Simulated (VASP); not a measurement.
# Li2MgH (P3m1) in VASP: further runs

Runs on Li2MgH. Level: PBE. Tasks: relaxation of cell and atoms.

Everything below comes from runs of VASP 6.6.1. Logs are shortened: lines on timing, memory, paths and dates and some standing lists are left out, and cuts for length are marked.

### 1 The cell of the first run

It takes space group P3m1 (No. 156, trigonal). The conventional cell has a = 3.571 Å, b = 3.571 Å, c = 6.315 Å, α = 90.00°, β = 90.00°, γ = 120.00°. Li (site symmetry 3m) has 3 H at 2.11 Å and 1 Mg at 2.50 Å within 2.8 Å. Li (site symmetry 3m) has 1 H at 1.92 Å and 3 Mg at 2.50 Å within 2.6 Å. Mg (site symmetry 3m) has 4 Li at 2.50 Å within 3.3 Å. Within 2.5 Å of H (site symmetry 3m) lie 4 Li at 1.92 to 2.11 Å.

### 2 Relaxation of cell and atoms, PBE

The input, INCAR:

```
ALGO = Normal
EDIFF = 1E-7
EDIFFG = -0.04
ENCUT = 750
GGA = PE
GGA_COMPAT = F
IBRION = 2
ISIF = 3
ISMEAR = 0
LASPH = T
LCHARG = F
LREAL = F
LWAVE = F
NELM = 120
NELMIN = 4
NSW = 90
PREC = Accurate
SIGMA = 0.1
```

The input, KPOINTS:

```
k-points
0
Gamma
  6 6 4
```

The input, POSCAR:

```
Li2MgH
1.0
    3.5709396000      0.0000000000      0.0000000000
   -1.7854698000      3.0925244100      0.0000000000
    0.0000000000      0.0000000000      6.3152549800
Li Mg H
2 1 1
Direct
    0.0000000000      0.0000000000      0.0000000000
    0.3333333300      0.6666666700      0.6214221800
    0.0000000000      0.0000000000      0.3964632800
    0.3333333300      0.6666666700      0.9253773600
```

Potentials or basis: VASP PAW PBE potentials, release 64 (Li_sv, Mg_sv, H).

Run with:

```sh
> cat potpaw_PBE.64/Li_sv/POTCAR potpaw_PBE.64/Mg_sv/POTCAR potpaw_PBE.64/H/POTCAR > POTCAR
> mpirun -np 1 vasp_std > vasp.out
```

OUTCAR:

```text
EDIFF = 1E-7
   EDIFFG = -0.04
   ENCUT = 750
   GGA = PE
   IBRION = 2
   ISIF = 3
   ISMEAR = 0
   LASPH = T
   LREAL = F
   NELM = 120
   NELMIN = 4
   NSW = 90
   PREC = Accurate

 ion  position               nearest neighbor table
   1  0.000  0.000  0.000-
   2  0.333  0.667  0.621-
   3  0.000  0.000  0.396-
   4  0.333  0.667  0.925-

  LATTYP: Found a hexagonal cell.
 ALAT       =     3.5709396000
 C/A-ratio  =     1.7685135251

  Lattice vectors:

 A1 = (   3.5709396000,   0.0000000000,   0.0000000000)
 A2 = (  -1.7854698000,   3.0925244100,   0.0000000000)
 A3 = (   0.0000000000,   0.0000000000,   6.3152549800)

Analysis of symmetry for initial positions (statically):
=====================================================================
 Subroutine PRICEL returns:
 Original cell was already a primitive cell.

 Routine SETGRP: Setting up the symmetry group for a
 hexagonal supercell.

 Subroutine GETGRP returns: Found  6 space group operations
 (whereof  6 operations were pure point group operations)
 out of a pool of 24 trial point group operations.

The static configuration has the point symmetry C_3v.

Analysis of symmetry for dynamics (positions and initial velocities):
=====================================================================
 Subroutine PRICEL returns:
 Original cell was already a primitive cell.

 Routine SETGRP: Setting up the symmetry group for a
 hexagonal supercell.

 Subroutine GETGRP returns: Found  6 space group operations
 (whereof  6 operations were pure point group operations)
 out of a pool of 24 trial point group operations.

The dynamic configuration has the point symmetry C_3v.

 Subroutine INISYM returns: Found  6 space group operations
 (whereof  6 operations are pure point group operations),
 and found     1 'primitive' translations

----------------------------------------------------------------------------------------

                                     Primitive cell

  volume of cell :      69.7407

  direct lattice vectors                    reciprocal lattice vectors
     3.570939600  0.000000000  0.000000000     0.280038341  0.161680211  0.000000000
    -1.785469800  3.092524410  0.000000000     0.000000000  0.323360423  0.000000000
     0.000000000  0.000000000  6.315254980     0.000000000  0.000000000  0.158346734

  length of vectors
     3.570939600  3.570939601  6.315254980     0.323360423  0.323360423  0.158346734
[... 89 lines left out ...]
   NFREE  =      1    steps in history (QN), initial steepest desc. (CG)
   ISIF   =      3    stress and relaxation
   ISYM   =      2    0-nonsym 1-usesym 2-fastsym
   POTIM  = 0.5000    time-step for ionic-motion
   TEBEG  =    0.0;   TEEND  =   0.0 temperature during run
   PSTRESS=    0.0 pullay stress
   NELECT =      17.0000    total number of electrons
   NUPDOWN=      -1.0000    fix difference up-down
   EMIN   =  10.00;   EMAX   =-10.00  energy-range for DOS
   EFERMI =   0.00;   METHOD = LEGACY
   ISMEAR =     0;   SIGMA  =   0.10  broadening in eV -4-tet -1-fermi 0-gaus
   EFERMI_NEDOS =   21; number of points for ismear=-14 and -15
   IALGO  =     38    algorithm
   IMIX   =      4    mixing-type and parameters
     AMIX     =   0.40;   BMIX     =  1.00
     AMIX_MAG =   1.60;   BMIX_MAG =  1.00
  volume/ion in A,a.u.               =      17.44       117.66
  Fermi-wavevector in a.u.,A,eV,Ry     =   1.022655  1.932537 14.229277  1.045822
  Thomas-Fermi vector in A             =   2.156346
   LORBIT       =      0    0 simple, 1 ext, 2 COOP (PROOUT), +10 PAW based schemes
   GGA     = PE    functional components
   LHFCALC =     F    Hartree Fock is set to
   AEXX    =    0.0000 exact exchange contribution
   IVDW    =     0    specifies the selected vdW correction
   LEPSILON=     F    determine dielectric tensor
   LRPA    =     F    only Hartree local field effects (RPA)
 conjugate gradient relaxation of ions
 non-spin polarized calculation
 Gauss-broadening in eV      SIGMA  =   0.10
  energy-cutoff  :      750.00
  volume of cell :       69.74
 maximum number of plane-waves:      3270
   NGX = 15   NGY = 15   NGZ = 29

--------------------------------------- Ionic step        1  -------------------------------------------

 number of electron      17.0000013 magnetization

 Free energy of the ion-electron system (eV)
  ---------------------------------------------------
  ext. energy  EPLUGINS =         0.00000000
  ---------------------------------------------------
  free energy    TOTEN  =        -7.73213478 eV

  energy without entropy =       -7.71885286  energy(sigma->0) =       -7.72549382

------------------------ aborting loop because EDIFF is reached ----------------------------------------

  FORCE on cell =-STRESS in cart. coord.  units (eV):
  Direction    XX          YY          ZZ          XY          YZ          ZX
  --------------------------------------------------------------------------------------
  -------------------------------------------------------------------------------------
  Total       -1.1303491     -1.1303491      4.0535864      0.0000000     -0.0000000      0.0000000
  in kB      -25.9678893    -25.9678893     93.1244003      0.0000000     -0.0000000      0.0000000
  external PRESSURE =      13.7295405 kB  Pullay stress =       0.0000000 kB
[... 95 lines left out ...]
  FREE ENERGIE OF THE ION-ELECTRON SYSTEM (eV)
  ---------------------------------------------------
  free  energy   TOTEN  =        -8.8968062202 eV

  energy  without entropy=       -8.8915121108  energy(sigma->0) =       -8.89415917

[... ionic steps 4 to 12 ...]

--------------------------------------- Ionic step       13  -------------------------------------------

 number of electron      17.0000025 magnetization

------------------------ aborting loop because EDIFF is reached ----------------------------------------
[... 71 lines left out ...]
--------------------------------------- Ionic step       15  -------------------------------------------

 number of electron      17.0000005 magnetization

 Free energy of the ion-electron system (eV)
  ---------------------------------------------------
  ext. energy  EPLUGINS =         0.00000000
  ---------------------------------------------------
  free energy    TOTEN  =        -9.25633938 eV

  energy without entropy =       -9.25339005  energy(sigma->0) =       -9.25486472

 E-fermi :   1.2992     XC(G=0):  -7.7974

 val. band max:        1.2471811088   @ k =   0.3333   0.0000   0.2500
 cond. band min:       1.5650610831   @ k =   0.3333   0.0000   0.5000
 fundamental gap:      0.3178799742
 Fermi energy:         1.2992146311

 k-point     1 :       0.0000    0.0000    0.0000
  band No.  band energies     occupation
      1     -74.4487      2.00000
      2     -45.1341      2.00000
      3     -45.0929      2.00000
      4     -41.2105      2.00000
      5     -41.1908      2.00000
      6     -41.1908      2.00000
      7      -4.6784      2.00000
      8      -3.7624      2.00000
      9      -0.9689      2.00000
     10       4.0309      0.00000
     11       4.8393      0.00000
     12      12.4101      0.00000
[... 374 lines left out ...]
  FREE ENERGIE OF THE ION-ELECTRON SYSTEM (eV)
  ---------------------------------------------------
  free  energy   TOTEN  =        -9.2563393837 eV

  energy  without entropy=       -9.2533900468  energy(sigma->0) =       -9.25486472

 reached required accuracy - stopping structural energy minimisation
```

OSZICAR:

```text
N       E                     dE             d eps       ncg     rms          rms(c)
DAV:   1     0.977987438515E+02    0.97799E+02   -0.11185E+04   752   0.171E+03
DAV:   2     0.823319446208E+01   -0.89566E+02   -0.88155E+02   640   0.380E+02
DAV:   3    -0.751327417073E+01   -0.15746E+02   -0.15417E+02  1132   0.892E+01
DAV:   4    -0.832744159737E+01   -0.81417E+00   -0.80885E+00   708   0.274E+01
[... 169 lines left out ...]
DAV:   4    -0.925633815813E+01    0.35148E-05   -0.81249E-05   912   0.835E-02    0.163E-02
DAV:   5    -0.925633953580E+01   -0.13777E-05   -0.10338E-05   864   0.419E-02    0.463E-03
DAV:   6    -0.925633955575E+01   -0.19955E-07   -0.15920E-06   928   0.118E-02    0.162E-03
DAV:   7    -0.925633944772E+01    0.10803E-06   -0.85697E-08   420   0.550E-03    0.409E-04
DAV:   8    -0.925633938374E+01    0.63980E-07   -0.17922E-08   332   0.183E-03
  15 F= -.92563394E+01 E0= -.92548647E+01  d E =-.314462E-02
```

CONTCAR:

```text
Li2MgH
   1.00000000000000
     3.0555609213882038    0.0000000000000000    0.0000000000000000
    -1.5277804606941019    2.6461933813461065   -0.0000000000000000
     0.0000000000000000   -0.0000000000000000    7.9523910018309092
  Li              Mg              H
     2     1     1
Direct
     1.0000000000000000    0.0000000000000000    0.9872460707262477
     0.3333333300000021    0.6666666699999979    0.6782490969111183
     0.0000000000000000    0.0000000000000000    0.3731228806110489
     0.3333333300000021    0.6666666699999979    0.9046447717515861

  0.00000000E+00  0.00000000E+00  0.00000000E+00
  0.00000000E+00  0.00000000E+00  0.00000000E+00
  0.00000000E+00  0.00000000E+00  0.00000000E+00
  0.00000000E+00  0.00000000E+00  0.00000000E+00
```

Wall time 5.6 min (1 thread of Intel Xeon Platinum 8259CL at 2.50GHz (Skylake/Cascade Lake), shared host); peak memory 0.25 GiB.

Results:

```yaml
Free_energy: -9.2563 eV
Relaxed_volume: 16.07 Å³/atom
Relaxed_cell: a = 3.056 Å, b = 3.056 Å, c = 7.952 Å, α = 90.00°, β = 90.00°, γ = 120.00°
Space_group_after_relaxing_to_0.1_Å: P3m1 (No. 156)
Energy_gained_by_relaxing: 381.1 meV/atom
Ionic_steps: 15
Pressure_after_relaxing: 0.0 GPa
Largest_force_after_relaxing: 0.029 eV/Å
Band_gap_on_the_k_mesh: zero (an odd number of electrons rules out a gap without spin polarisation)
```

Forces on the atoms (eV/Å):
```
Li   0.000  0.000  0.008
Li   0.000  0.000 -0.004
Mg   0.000  0.000 -0.029
H    0.000  0.000  0.026
```

The path:
```csv
step,energy change (eV),largest force (eV/Å),pressure (GPa),volume (Å³)
1,0.0000,1.6411,1.37,69.74
2,-0.3973,1.3541,0.11,71.17
3,-1.1647,0.4234,-2.33,74.53
4,-0.3693,1.3248,-3.57,77.45
5,-1.2315,0.5301,-2.50,75.62
6,-1.2330,0.5089,-2.50,75.50
7,-1.3547,0.5609,-1.25,70.29
8,-1.3638,0.5744,-0.73,68.75
9,-1.4226,0.5201,-0.24,66.87
10,-1.4668,0.4142,1.72,61.40
11,-1.4772,0.3505,0.97,63.16
12,-1.5149,0.1725,0.17,64.38
13,-1.5211,0.1182,-0.24,65.08
14,-1.5241,0.0433,-0.03,64.43
15,-1.5242,0.0292,0.01,64.30
```

Final structure:
```cif
data_structure
_symmetry_space_group_name_H-M 'P 1'
_symmetry_Int_Tables_number 1
_cell_length_a 3.0556
_cell_length_b 3.0556
_cell_length_c 7.9524
_cell_angle_alpha 90.000
_cell_angle_beta 90.000
_cell_angle_gamma 120.000
_cell_volume 64.30
loop_
_atom_site_label
_atom_site_type_symbol
_atom_site_fract_x
_atom_site_fract_y
_atom_site_fract_z
_atom_site_occupancy
Li1 Li 0.00000 0.00000 0.98725 1
Li2 Li 0.33333 0.66667 0.67825 1
Mg1 Mg 0.00000 0.00000 0.37312 1
H1 H 0.33333 0.66667 0.90464 1
```

Caveat: a cell axis changed by over 15 % at a fixed basis, so the end point is rough.

### 3 Relaxation of cell and atoms, PBE

INCAR is that of step 2.

KPOINTS is that of step 2.

POSCAR is that of step 2.

Potentials or basis: VASP PAW PBE potentials, release 64 (Li_sv, Mg_sv, H).

Run with:

```sh
> cat potpaw_PBE.64/Li_sv/POTCAR potpaw_PBE.64/Mg_sv/POTCAR potpaw_PBE.64/H/POTCAR > POTCAR
> mpirun -np 1 vasp_std > vasp.out
```

Wall time 2.6 min (1 thread of Intel Xeon 6975P-C (Granite Rapids), shared host); peak memory 0.25 GiB.

The run converged. Its results:

* Free energy: -9.2563 eV
* Relaxed volume: 16.07 Å³/atom
* Relaxed cell: a = 3.056 Å, b = 3.056 Å, c = 7.952 Å, α = 90.00°, β = 90.00°, γ = 120.00°
* Space group after relaxing (to 0.1 Å): P3m1 (No. 156)
* Energy gained by relaxing: 381.1 meV/atom
* Ionic steps: 15
* Pressure after relaxing: 0.0 GPa
* Largest force after relaxing: 0.029 eV/Å
* Band gap on the k mesh: zero (an odd number of electrons rules out a gap without spin polarisation)

Forces in eV/Å, atoms in the order of the input:
```
Li   0.000  0.000  0.008
Li   0.000  0.000 -0.004
Mg   0.000  0.000 -0.029
H    0.000  0.000  0.026
```

Stress tensor (GPa, compression positive):
```
 0.12  0.00  0.00
 0.00  0.12  0.00
 0.00  0.00 -0.20
```

The path:
```csv
step,energy change (eV),largest force (eV/Å),pressure (GPa),volume (Å³)
1,0.0000,1.6411,1.37,69.74
2,-0.3973,1.3541,0.11,71.17
3,-1.1647,0.4234,-2.33,74.53
4,-0.3693,1.3248,-3.57,77.45
5,-1.2315,0.5301,-2.50,75.62
6,-1.2330,0.5089,-2.50,75.50
7,-1.3547,0.5609,-1.25,70.29
8,-1.3638,0.5744,-0.73,68.75
9,-1.4226,0.5201,-0.24,66.87
10,-1.4668,0.4142,1.72,61.40
11,-1.4772,0.3505,0.97,63.16
12,-1.5149,0.1725,0.17,64.38
13,-1.5211,0.1182,-0.24,65.08
14,-1.5241,0.0433,-0.03,64.43
15,-1.5242,0.0292,0.01,64.30
```

Final structure:
```cif
data_structure
_symmetry_space_group_name_H-M 'P 1'
_symmetry_Int_Tables_number 1
_cell_length_a 3.0556
_cell_length_b 3.0556
_cell_length_c 7.9524
_cell_angle_alpha 90.000
_cell_angle_beta 90.000
_cell_angle_gamma 120.000
_cell_volume 64.30
loop_
_atom_site_label
_atom_site_type_symbol
_atom_site_fract_x
_atom_site_fract_y
_atom_site_fract_z
_atom_site_occupancy
Li1 Li 0.00000 0.00000 0.98725 1
Li2 Li 0.33333 0.66667 0.67825 1
Mg1 Mg 0.00000 0.00000 0.37312 1
H1 H 0.33333 0.66667 0.90464 1
```

Levels at points of the mesh, in eV from the Fermi level:
```tsv
k point	band 7	band 8	band 9	band 10	band 11	band 12
(0.00, 0.00, 0.00)	-5.98	-5.06	-2.27	2.73	3.54	11.11
(0.50, 0.00, 0.00)	-3.63	-0.74	-0.25	1.45	2.70	3.21
(0.00, 0.00, 0.50)	-5.78	-5.42	-1.55	0.67	6.79	8.28
(0.50, 0.00, 0.50)	-3.63	-0.66	-0.30	0.98	3.28	4.45
```

Caveat: a cell axis changed by over 15 % at a fixed basis, so the end point is rough.
